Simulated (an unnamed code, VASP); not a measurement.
## Two plane-wave programs on SrW3

```
Sr W
1.0
     3.99124    0.00000    0.00000
     0.00000    3.99124    0.00000
     0.00000    0.00000    4.83712
Sr W
1 3
Direct
  0.00000 0.00000 0.00000
  0.50000 0.50000 0.00000
  0.00000 0.50000 0.50000
  0.50000 0.00000 0.50000
```

Change from the starting cell: species swapped into the SrPb3 type (P4/mmm, No. 123).

Alike in both runs: functional PBE; k mesh 12 × 12 × 10; occupations gaussian, width 0.1 eV; no spin polarisation.

The unnamed code relaxed the structure, and its values are those at the end. VASP's run is a single point on that final structure, the one shown.

|  | VASP | unnamed code |
| --- | --- | --- |
| version | VASP 6.6.1 | unnamed code |
| potentials or method | VASP PAW PBE potentials, release 64 (Sr_sv, W_sv) | scalar-relativistic, plane waves, PAW |
| plane-wave cutoff (eV) | 520 | 420 |
| valence electrons in the cell | 52 | 52 |

VASP gave:

```
gap on the k mesh at the Fermi level (eV) : none
pressure (GPa)                            : 0.5
```

**Question.** Which values does the unnamed code return?

**Answer.** gap on the k mesh at the Fermi level (eV): none; pressure (GPa): 0.0.

A gap of «none» marks a metal or a gap that the smearing closes.

Neither program's run includes spin-orbit coupling.

Cost of the runs:

- unnamed code: 120 s of wall time on 1 thread of an Arm Neoverse V2, started by `dft run input.yaml --threads 1 --pin off --max-ram 2048MiB --backend cpu --events-out ev --progress --plain --runs-dir out`.

Each time is that of a single run on a host shared with other jobs, which can slow it. The unnamed code's time covers its whole relaxation, of 5 steps. The unnamed code was a development build.
